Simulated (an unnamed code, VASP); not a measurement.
# BaNaAlS3 in VASP and in the unnamed code

```
CELL_PARAMETERS angstrom
19.59500 0.00000 0.00000
0.00000 8.83750 0.00000
0.00000 0.00000 6.87480
ATOMIC_POSITIONS crystal
Na 0.50000 0.00000 0.00000
Na 0.00000 0.00000 0.50000
Na 0.00000 0.50000 0.50000
Na 0.50000 0.50000 0.00000
Na 0.39073 0.75000 0.72752
Na 0.10927 0.25000 0.22752
Na 0.89073 0.75000 0.77248
Na 0.60927 0.25000 0.27248
Ba 0.33186 0.00968 0.27757
Ba 0.16814 0.99032 0.77757
Ba 0.83186 0.49032 0.22243
Ba 0.66814 0.50968 0.72243
Ba 0.66814 0.99032 0.72243
Ba 0.83186 0.00968 0.22243
Ba 0.16814 0.50968 0.77757
Ba 0.33186 0.49032 0.27757
Al 0.18684 0.75000 0.25846
Al 0.31316 0.25000 0.75846
Al 0.68684 0.75000 0.24154
Al 0.81316 0.25000 0.74154
Al 0.45921 0.25000 0.61059
Al 0.04079 0.75000 0.11059
Al 0.95921 0.25000 0.88941
Al 0.54079 0.75000 0.38941
S 0.38959 0.05699 0.73218
S 0.11041 0.94301 0.23218
S 0.88959 0.44301 0.76782
S 0.61041 0.55699 0.26782
S 0.61041 0.94301 0.26782
S 0.88959 0.05699 0.76782
S 0.11041 0.55699 0.23218
S 0.38959 0.44301 0.73218
S 0.25047 0.75000 0.52444
S 0.24953 0.25000 0.02444
S 0.75047 0.75000 0.97556
S 0.74953 0.25000 0.47556
S 0.45590 0.25000 0.28520
S 0.04410 0.75000 0.78520
S 0.95590 0.25000 0.21480
S 0.54410 0.75000 0.71480
S 0.26004 0.75000 0.01059
S 0.23996 0.25000 0.51059
S 0.76004 0.75000 0.48941
S 0.73996 0.25000 0.98941
S 0.44147 0.75000 0.23302
S 0.05853 0.25000 0.73302
S 0.94147 0.75000 0.26698
S 0.55853 0.25000 0.76698
```

Alike in both runs: functional PBE; k mesh 2 × 3 × 4; occupations fermi-dirac, width 0.02 eV; no spin polarisation.

The unnamed code relaxed the structure, and its values are those at the end. VASP's run is a single point on that final structure, the one shown.

|  | VASP | unnamed code |
| --- | --- | --- |
| version | VASP 6.6.1 | unnamed code |
| potentials or method | VASP PAW PBE potentials, release 64 (Na_pv, Ba_sv, Al, S) | plane-wave PAW, scalar-relativistic |
| plane-wave cutoff (eV) | 520 | 420 |
| valence electrons in the cell | 304 | 320 |

|  | VASP | unnamed code | unnamed code less VASP |
| --- | --- | --- | --- |
| gap on the k mesh at the Fermi level (eV) | 2.68 | 2.71 | +0.037 |
| pressure (GPa) | 1.1 | 0.9 | -0.23 |
| rms of the force components (eV/Å) | 0.021 | 0.007 | -0.0130 |

With one functional, cell and mesh, what is left measures potentials, basis and numerics. VASP's potentials hold 304 valence electrons a cell and the unnamed code's 320, so a difference there can come from the potentials and not from the codes. The unnamed code's warnings: band table not solved further, stress scf threshold loose.

Neither program's run includes spin-orbit coupling.

Time and hardware:

- unnamed code: 9.9 min of wall time on 1 thread of an Arm Neoverse V2, started by `dft run input.yaml --threads 1 --pin off --max-ram 3072MiB --backend cpu --events-out ev --progress --plain --runs-dir out`.

Each time is that of a single run on a shared host, so it is rough. The unnamed code's time covers its whole relaxation, of 3 steps. The unnamed code was a development build.
